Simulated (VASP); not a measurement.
A run of VASP 6.6.1 is set up as follows.

INCAR

```
SYSTEM = AlPt
ALGO = Fast
EDIFF = 1E-6
ENCUT = 520
GGA = PS
ISIF = 2
ISMEAR = 0
LASPH = .TRUE.
LCHARG = .FALSE.
LREAL = .FALSE.
LWAVE = .FALSE.
NBANDS = 36
NELM = 100
PREC = Accurate
SIGMA = 0.1
```

File KPOINTS:

```
k-points
0
G
  8 8 8
  0 0 0
```

The input POSCAR:

```
AlPt
1.0
    4.8685043982      0.0000000000      0.0000000000
    0.0000000000      4.8685043982      0.0000000000
    0.0000000000      0.0000000000      4.8685043982
Al Pt
4 4
Direct
    0.8441717379      0.8441717379      0.8441717379
    0.6558282621      0.1558282621      0.3441717379
    0.3441717379      0.6558282621      0.1558282621
    0.1558282621      0.3441717379      0.6558282621
    0.1539828120      0.1539828120      0.1539828120
    0.3460171880      0.8460171880      0.6539828120
    0.6539828120      0.3460171880      0.8460171880
    0.8460171880      0.6539828120      0.3460171880
```

Potentials or basis: VASP PAW PBE potentials, release 64 (Al, Pt).

Run with:

```bash
$ cat potpaw_PBE.64/Al/POTCAR potpaw_PBE.64/Pt/POTCAR > POTCAR
$ mpirun -np 1 vasp_std > vasp.out
```

Question: Estimate the band gap on the k mesh.

Answer: Zero (bands 26 and 27 overlap by 1.15 eV).

Question: Estimate the largest force.

Answer: 0.007 eV/Å.

Question: Predict the pressure.

Answer: -0.1 GPa.

Forces on the atoms (eV/Å):
```
Al   0.000  0.000  0.000
Al   0.000  0.000  0.000
Al   0.000  0.000  0.000
Al   0.000  0.000  0.000
Pt   0.004  0.004  0.004
Pt  -0.004 -0.004  0.004
Pt   0.004 -0.004 -0.004
Pt  -0.004  0.004 -0.004
```

Caveat: the PAW data sets were made with another functional, which shifts forces and pressure a little; spin-orbit coupling is left out, which moves the levels of the heavy elements.

Time and hardware: the PBEsol single point behind this (8 atoms in its input) needed 61 s (wall time) on one MPI rank of Intel Xeon 6975P-C (Granite Rapids). The host was shared with other jobs, which can slow a run.
